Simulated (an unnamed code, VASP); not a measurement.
# One calculation of Al2Cu, two programs

```
Al Cu
1.0
     6.02949    0.67908   -0.36096
     0.69494    4.62963   -0.48537
    -0.22820   -0.40121    4.71678
Al Cu
6 3
Direct
  0.42851 0.57815 0.60326
  0.18862 0.14874 0.53908
  0.64647 0.05093 0.75066
  0.53079 0.80797 0.17151
  0.97065 0.67596 0.39167
  0.08634 0.91893 0.97083
  0.30856 0.36344 0.07117
  0.85854 0.48627 0.84428
  0.75858 0.24063 0.29806
```

Alike in both runs: functional PBEsol; k mesh 4 × 5 × 5; occupations gaussian, width 0.1 eV; no spin polarisation.

The unnamed code relaxed the structure, and its values are those at the end. VASP's run is a single point on that final structure, the one shown.

|  | VASP | unnamed code |
| --- | --- | --- |
| version | VASP 6.6.1 | unnamed code |
| potentials or method | VASP PAW PBE potentials, release 64 (Al, Cu) | scalar-relativistic, plane waves, PAW |
| plane-wave cutoff (eV) | 520 | 420 |
| valence electrons in the cell | 51 | 75 |

|  | VASP | unnamed code | unnamed code less VASP |
| --- | --- | --- | --- |
| gap on the k mesh at the Fermi level (eV) | none | none | - |
| rms of the force components (eV/Å) | 0.007 | 0.006 | -0.0010 |

VASP's potentials were made for PBE, not for PBEsol. A gap of «none» marks a metal or a gap that the smearing closes. VASP's potentials hold 51 valence electrons a cell and the unnamed code's 75, so a difference there can come from the potentials and not from the codes.

How long it took:

- unnamed code: 204 s of wall time on 2 threads of an Intel Xeon at 2.5 GHz (Skylake/Cascade Lake), started by `dft run input.yaml --threads 2 --pin off --max-ram 5120MiB --backend cpu --events-out ev --progress --plain --runs-dir out`.

Each run was timed once on a host shared with other jobs, which can slow it. The unnamed code's time covers its whole relaxation, of 7 steps. The unnamed code was a development build.
